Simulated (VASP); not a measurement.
# Ge in VASP: single point with PBE

Aim: the single point of Ge with PBE.

Everything below comes from runs of VASP 6.6.1. Logs are shortened: lines on timing, memory, paths and dates and some standing lists are left out, and cuts for length are marked.

**1. The cell of the first run**

The cell holds a slab with vacuum, 2 atoms: a = 3.943 Å, b = 3.943 Å, c = 24.080 Å, α = 90.00°, β = 90.00°, γ = 120.00°.

**2. Single point, PBE**

INCAR

```
PREC = Accurate
ENCUT = 410
EDIFF = 1E-6
ISMEAR = 0
SIGMA = 0.04
LREAL = F
LASPH = T
NELM = 120
ALGO = Normal
ISIF = 2
LWAVE = F
LCHARG = T
LDIPOL = T
IDIPOL = 3
DIPOL = 0.5 0.5 0.672
GGA = PE
LELF = T
LVHAR = T
LVACPOTAV = T
NBANDS = 21
GGA_COMPAT = F
NELMDL = -8
```

KPOINTS

```
regular mesh
0
Gamma
  12 12 1
```

POSCAR

```
Ge
1.0
    3.9426356302      0.0000000000      0.0000000000
   -1.9713178151      3.4144226137      0.0000000000
    0.0000000000      0.0000000000     24.0800000000
Ge
2
Direct
    0.3333333333      0.6666666667      0.6574798765
    0.6666666667      0.3333333333      0.6874715803
```

Potentials or basis: VASP PAW PBE potentials, release 64 (Ge_d).

The run is started by

```console
$ cat potpaw_PBE.64/Ge_d/POTCAR > POTCAR
$ mpirun -np 1 vasp_std > vasp.out
```

OUTCAR:

```text
PREC = Accurate
   ENCUT = 410
   EDIFF = 1E-6
   ISMEAR = 0
   LREAL = F
   LASPH = T
   NELM = 120
   ISIF = 2
   GGA = PE
   NELMDL = -8

 ion  position               nearest neighbor table
   1  0.333  0.667  0.657-   2 2.39   2 2.39   2 2.39
   2  0.667  0.333  0.687-   1 2.39   1 2.39   1 2.39

  LATTYP: Found a hexagonal cell.
 ALAT       =     3.9426356302
 C/A-ratio  =     6.1075895057

  Lattice vectors:

 A1 = (   3.9426356302,   0.0000000000,   0.0000000000)
 A2 = (  -1.9713178151,   3.4144226137,   0.0000000000)
 A3 = (   0.0000000000,   0.0000000000,  24.0800000000)

Analysis of symmetry for initial positions (statically):
=====================================================================
 Subroutine PRICEL returns:
 Original cell was already a primitive cell.

 Routine SETGRP: Setting up the symmetry group for a
 hexagonal supercell.

 Subroutine GETGRP returns: Found 12 space group operations
 (whereof  6 operations were pure point group operations)
 out of a pool of 24 trial point group operations.

The static configuration has the point symmetry C_3v.
 The point group associated with its full space group is D_3d.

Analysis of symmetry for dynamics (positions and initial velocities):
=====================================================================
 Subroutine PRICEL returns:
 Original cell was already a primitive cell.

 Routine SETGRP: Setting up the symmetry group for a
 hexagonal supercell.

 Subroutine GETGRP returns: Found 12 space group operations
 (whereof  6 operations were pure point group operations)
 out of a pool of 24 trial point group operations.

The dynamic configuration has the point symmetry C_3v.
 The point group associated with its full space group is D_3d.

 Subroutine INISYM returns: Found 12 space group operations
 (whereof  6 operations are pure point group operations),
 and found     1 'primitive' translations

----------------------------------------------------------------------------------------

                                     Primitive cell

  volume of cell :     324.1607

  direct lattice vectors                    reciprocal lattice vectors
     3.942635630  0.000000000  0.000000000     0.253637438  0.146437643  0.000000000
    -1.971317815  3.414422614  0.000000000     0.000000000  0.292875286  0.000000000
     0.000000000  0.000000000 24.080000000     0.000000000  0.000000000  0.041528239

  length of vectors
     3.942635630  3.942635630 24.080000000     0.292875286  0.292875286  0.041528239

  position of ions in fractional coordinates (direct lattice)
     0.333333333  0.666666667  0.657479876
     0.666666667  0.333333333  0.687471580

  ion indices of the primitive-cell ions
   primitive index   ion index
                 1           1
                 2           2

----------------------------------------------------------------------------------------

 KPOINTS: regular mesh

Automatic generation of k-mesh.
 Grid dimensions read from file:
 generate k-points for:   12   12    1

 Generating k-lattice:

  Cartesian coordinates                     Fractional coordinates (reciprocal lattice)
     0.021136453  0.012203137  0.000000000     0.083333333 -0.000000000  0.000000000
     0.000000000  0.024406274  0.000000000     0.000000000  0.083333333  0.000000000
     0.000000000  0.000000000  0.041528239     0.000000000  0.000000000  1.000000000

  Length of vectors
     0.024406274  0.024406274  0.041528239

  Shift w.r.t. Gamma in fractional coordinates (k-lattice)
     0.000000000  0.000000000  0.000000000

 Subroutine IBZKPT returns following result:
 ===========================================

 Found     19 irreducible k-points:

 Following reciprocal coordinates:
            Coordinates               Weight
  0.000000  0.000000  0.000000      1.000000
  0.083333 -0.000000  0.000000      6.000000
  0.166667 -0.000000  0.000000      6.000000
  0.250000 -0.000000  0.000000      6.000000
  0.333333 -0.000000  0.000000      6.000000
  0.416667 -0.000000  0.000000      6.000000
[... 11 lines left out ...]
  0.333333  0.250000  0.000000     12.000000
  0.333333  0.333333  0.000000      2.000000
   k-points           NKPTS =     19   k-points in BZ     NKDIM =     19   number of bands    NBANDS=     21
   number of dos      NEDOS =    301   number of ions     NIONS =      2
   total plane-waves  NPLWV = 125440
   dimension x,y,z NGX =    28 NGY =   28 NGZ =  160
   dimension x,y,z NGXF=    56 NGYF=   56 NGZF=  320
   ions per type =               2
   NGX,Y,Z   is equivalent  to a cutoff of  11.81, 11.81, 11.05 a.u.
   NGXF,Y,Z  is equivalent  to a cutoff of  23.61, 23.61, 22.09 a.u.
 SYSTEM =  unknown system
   PREC   = accura    normal or accurate (medium, high low for compatibility)
   ISTART =      0    job   : 0-new  1-cont  2-samecut
   ICHARG =      2    charge: 1-file 2-atom 10-const
   ISPIN  =      1    spin polarized calculation?
   LNONCOLLINEAR =      F non collinear calculations
   LSORBIT =      F    spin-orbit coupling
   LASPH  =      T    aspherical Exc in radial PAW
   ENCUT  =  410.0 eV  30.13 Ry    5.49 a.u.   6.51  6.51 39.76*2*pi/ulx,y,z
   NELM   =    120;   NELMIN=  2; NELMDL= -8     # of ELM steps
   EDIFF  = 0.1E-05   stopping-criterion for ELM
   LREAL  =      F    real-space projection
   EDIFFG = 0.1E-04   stopping-criterion for IOM
   NSW    =      0    number of steps for IOM
   IBRION =     -1    ionic relax: 0-MD 1-quasi-New 2-CG
   NFREE  =      0    steps in history (QN), initial steepest desc. (CG)
   ISIF   =      2    stress and relaxation
   ISYM   =      2    0-nonsym 1-usesym 2-fastsym
   POTIM  = 0.5000    time-step for ionic-motion
   TEBEG  =    0.0;   TEEND  =   0.0 temperature during run
   PSTRESS=    0.0 pullay stress
   NELECT =      28.0000    total number of electrons
   NUPDOWN=      -1.0000    fix difference up-down
   EMIN   =  10.00;   EMAX   =-10.00  energy-range for DOS
   EFERMI =   0.00;   METHOD = LEGACY
   ISMEAR =     0;   SIGMA  =   0.04  broadening in eV -4-tet -1-fermi 0-gaus
   EFERMI_NEDOS =   21; number of points for ismear=-14 and -15
   IALGO  =     38    algorithm
   IMIX   =      4    mixing-type and parameters
     AMIX     =   0.40;   BMIX     =  1.00
     AMIX_MAG =   1.60;   BMIX_MAG =  1.00
  volume/ion in A,a.u.               =     162.08      1093.77
  Fermi-wavevector in a.u.,A,eV,Ry     =   0.723670  1.367538  7.125352  0.523699
  Thomas-Fermi vector in A             =   1.813946
   LORBIT       =      0    0 simple, 1 ext, 2 COOP (PROOUT), +10 PAW based schemes
   GGA     = PE    functional components
   LHFCALC =     F    Hartree Fock is set to
   AEXX    =    0.0000 exact exchange contribution
   IVDW    =     0    specifies the selected vdW correction
   LEPSILON=     F    determine dielectric tensor
   LRPA    =     F    only Hartree local field effects (RPA)
 non-spin polarized calculation
 Gauss-broadening in eV      SIGMA  =   0.04
  energy-cutoff  :      410.00
  volume of cell :      324.16
 maximum number of plane-waves:      6223
 NGX is ok and might be reduce to    28

 dipolmoment           0.000000      0.000000     -0.000003 electrons x Angstroem

 number of electron      27.9999990 magnetization

 dipolmoment           0.000000      0.000000      0.000002 electrons x Angstroem

 Free energy of the ion-electron system (eV)
  ---------------------------------------------------
  ext. energy  EPLUGINS =         0.00000000
  ---------------------------------------------------
  free energy    TOTEN  =        -8.04044986 eV

  energy without entropy =       -8.03982298  energy(sigma->0) =       -8.04013642

 E-fermi :  -3.1927     XC(G=0):  -1.9429

 val. band max:       -3.1927298459   @ k =   0.3333   0.3333   0.0000
 cond. band min:      -3.1927179154   @ k =   0.3333   0.3333   0.0000
 fundamental gap:      0.0000119304
 Fermi energy:        -3.1927238806

 k-point     1 :       0.0000    0.0000    0.0000
  band No.  band energies     occupation
      1     -27.6146      2.00000
      2     -27.6146      2.00000
      3     -27.5503      2.00000
      4     -27.5503      2.00000
      5     -27.5344      2.00000
      6     -27.4796      2.00000
[... 13 lines left out ...]
     20       1.2630      0.00000
     21       1.8044      0.00000

 k-point     2 :       0.0833   -0.0000    0.0000
  band No.  band energies     occupation
      1     -27.6180      2.00000
      2     -27.6171      2.00000
      3     -27.5550      2.00000
      4     -27.5458      2.00000
      5     -27.5273      2.00000
      6     -27.4746      2.00000
[... 13 lines left out ...]
     20       1.3501      0.00000
     21       1.8697      0.00000

 k-point     3 :       0.1667   -0.0000    0.0000
  band No.  band energies     occupation
      1     -27.6246      2.00000
      2     -27.6222      2.00000
      3     -27.5640      2.00000
      4     -27.5352      2.00000
      5     -27.5157      2.00000
      6     -27.4604      2.00000
[... 13 lines left out ...]
     20       2.0445      0.00000
     21       2.0764      0.00000

 k-point     4 :       0.2500   -0.0000    0.0000
  band No.  band energies     occupation
      1     -27.6289      2.00000
      2     -27.6269      2.00000
      3     -27.5745      2.00000
      4     -27.5232      2.00000
      5     -27.5084      2.00000
      6     -27.4390      2.00000
[... 13 lines left out ...]
     20       2.7880      0.00000
     21       2.8285      0.00000

 k-point     5 :       0.3333   -0.0000    0.0000
  band No.  band energies     occupation
      1     -27.6298      2.00000
      2     -27.6286      2.00000
      3     -27.5860      2.00000
      4     -27.5132      2.00000
      5     -27.5070      2.00000
      6     -27.4162      2.00000
[... 13 lines left out ...]
     20       3.3538      0.00000
     21       3.4945      0.00000
[... 262 lines left out ...]
     20       4.4341      0.00000
     21       4.6158      0.00000

 k-point    17 :       0.2500    0.2500    0.0000
  band No.  band energies     occupation
      1     -27.6479      2.00000
      2     -27.6185      2.00000
      3     -27.5989      2.00000
      4     -27.5067      2.00000
      5     -27.4588      2.00000
      6     -27.4307      2.00000
[... 13 lines left out ...]
     20       3.4902      0.00000
     21       3.7471      0.00000

 k-point    18 :       0.3333    0.2500    0.0000
  band No.  band energies     occupation
      1     -27.6517      2.00000
      2     -27.6141      2.00000
      3     -27.6061      2.00000
      4     -27.4981      2.00000
      5     -27.4539      2.00000
      6     -27.4265      2.00000
[... 13 lines left out ...]
     20       4.1918      0.00000
     21       4.3738      0.00000

 k-point    19 :       0.3333    0.3333    0.0000
  band No.  band energies     occupation
      1     -27.6544      2.00000
      2     -27.6104      2.00000
      3     -27.6103      2.00000
      4     -27.4945      2.00000
      5     -27.4356      2.00000
      6     -27.4282      2.00000
[... 13 lines left out ...]
     20       3.9415      0.00000
     21       4.1009      0.00000

------------------------ aborting loop because EDIFF is reached ----------------------------------------

  FORCE on cell =-STRESS in cart. coord.  units (eV):
  Direction    XX          YY          ZZ          XY          YZ          ZX
  --------------------------------------------------------------------------------------
  -------------------------------------------------------------------------------------
  Total        1.3584311      1.3584311     -0.1254646     -0.0000000      0.0000000      0.0000000
  in kB        6.7140998      6.7140998     -0.6201140     -0.0000000      0.0000000      0.0000000
  external PRESSURE =       4.2693619 kB  Pullay stress =       0.0000000 kB

 VOLUME and BASIS-vectors are now :
 -----------------------------------------------------------------------------
  energy-cutoff  :      410.00
  volume of cell :      324.16
      direct lattice vectors                 reciprocal lattice vectors
     3.942635630  0.000000000  0.000000000     0.253637438  0.146437643  0.000000000
    -1.971317815  3.414422614  0.000000000     0.000000000  0.292875286  0.000000000
     0.000000000  0.000000000 24.080000000     0.000000000  0.000000000  0.041528239

 POSITION                                       TOTAL-FORCE (eV/Angst)
 -----------------------------------------------------------------------------------
     -0.00000      2.27628     15.83212         0.000000      0.000000      0.019334
      1.97132      1.13814     16.55432        -0.000000      0.000000     -0.019334
 -----------------------------------------------------------------------------------
    total drift:                               -0.000000     -0.000000      0.000345

  FREE ENERGIE OF THE ION-ELECTRON SYSTEM (eV)
  ---------------------------------------------------
  free  energy   TOTEN  =        -8.0404498609 eV

  energy  without entropy=       -8.0398229836  energy(sigma->0) =       -8.04013642

 vacuum level on the upper side and lower side of the slab         1.261         1.261
```

Run time: 2.5 min. Hardware: 1 thread of Intel Xeon (Emerald Rapids), shared host; peak memory 0.37 GiB.

What came out:

- Free energy: -8.0404 eV
- Largest force: 0.019 eV/Å
- Band gap on the k mesh: zero (filled and empty bands touch)

Forces in eV/Å, atoms in the order of the input:
```
Ge   0.000  0.000  0.019
Ge   0.000  0.000 -0.019
```
